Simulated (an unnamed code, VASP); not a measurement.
**BaGaGeH: VASP beside the unnamed code**

File INCAR:

```
SYSTEM = BaGaGeH
PREC = Accurate ; ENCUT = 520
EDIFF = 1E-6 ; ISMEAR = 0
SIGMA = 0.03 ; LREAL = .False.
LASPH = .True. ; NELM = 100
ALGO = Normal ; ISIF = 2
LWAVE = .False. ; LCHARG = .False.
NBANDS = 27
```

The input KPOINTS:

```
Automatic mesh
0
Gamma
  9 9 6
  0 0 0
```

File POSCAR:

```
BaGaGeH
1.0
    4.1570083703      0.0000000000      0.0000000000
   -2.0785041851      3.6000748524      0.0000000000
    0.0000000000      0.0000000000      5.5321350000
Ba Ga Ge H
1 1 1 1
Direct
    0.3333333333      0.6666666667      0.0000000000
    0.0000000000      0.0000000000      0.5506000000
    0.6666666667      0.3333333333      0.4463000000
    0.0000000000      0.0000000000      0.8830000000
```

Input for the unnamed code:

```yaml
crystal:
  lattice:
    - [4.1570083703, 0.0, 0.0]
    - [-2.0785041851, 3.6000748524, 0.0]
    - [0.0, 0.0, 5.532135]
  atoms:
    - { symbol: Ba, position: [0.3333333333, 0.6666666667, 0.0] }
    - { symbol: Ga, position: [0.0, 0.0, 0.5506] }
    - { symbol: Ge, position: [0.6666666667, 0.3333333333, 0.4463] }
    - { symbol: H, position: [0.0, 0.0, 0.883] }
basis:
  ecutwfc: 420
kpoints:
  mp_grid: { grid: [9, 9, 6] }
hamiltonian:
  xc: lda
scf:
  occupations: { method: gaussian, width: 0.03 }
output:
  forces: true
  stress: true
  eigenvalues: true
```

Change from the starting cell: strain -0.050 along x and y, +0.050 along z, atoms carried along.

Alike in both runs: task single point; functional LDA; k mesh 9 × 9 × 6; occupations gaussian, width 0.03 eV; no spin polarisation.

```csv
,VASP,unnamed code
version,VASP 6.6.1,unnamed code
potentials or method,"VASP PAW LDA potentials, release 64 (Ba_sv, Ga_d, Ge_d, H), cutoff 520 eV","scalar-relativistic, plane waves, PAW"
valence electrons in the cell,38,38
```

|  | VASP | unnamed code | unnamed code less VASP |
| --- | --- | --- | --- |
| gap on the k mesh at the Fermi level (eV) | 0.38 | 0.40 | +0.017 |
| least direct gap on the mesh (eV) | 0.54 | 0.55 | +0.011 |
| pressure (GPa) | -0.2 | -0.8 | -0.54 |
| traceless stress, the component that is largest in VASP (GPa) | -4.95 | -4.88 | +0.075 |
| rms of the force components (eV/Å) | 0.115 | 0.110 | -0.0052 |

LDA's correlation is that of Perdew and Zunger in VASP and of Perdew and Wang (1992) in the unnamed code. Atom by atom the forces differ by 0.011 eV/Å (rms over components).

Spin-orbit coupling is off throughout.
